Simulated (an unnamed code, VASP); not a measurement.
# Bi in VASP and in the unnamed code

```
Bi
1.0
     2.24515    1.29624    3.83884
    -2.24515    1.29624    3.83884
     0.00000   -2.59248    3.83884
Bi
2
Direct
  0.23711 0.23711 0.23711
  0.76289 0.76289 0.76289
```

Alike in both runs: task single point; functional LDA; k mesh 9 × 9 × 9; occupations methfessel-paxton of order 1, width 0.6 eV; no spin polarisation.

|  | VASP | unnamed code |
| --- | --- | --- |
| version | VASP 6.6.1 | unnamed code |
| potentials or method | VASP PAW LDA potentials, release 64 (Bi_d), cutoff 520 eV | plane waves (420 eV) with PAW, scalar-relativistic |
| valence electrons in the cell | 30 | 30 |

The unnamed code gave:

```
pressure (GPa) : -0.1
```

Problem. Which values does VASP return?

Solution. Pressure (GPa): 0.0.

LDA's correlation is that of Perdew and Zunger in VASP and of Perdew and Wang (1992) in the unnamed code.

Spin-orbit coupling is off throughout.

How long it took:

- unnamed code: 7.7 s of wall time on 2 threads of an Arm Neoverse N1, started by `dft run input.yaml --threads 2 --pin off --max-ram 5120MiB --backend cpu --events-out ev --progress --plain --runs-dir out`.

Each run was timed once on a host shared with other jobs, which can slow it. A run may also have computed things that aren't shown. The unnamed code was a development build.
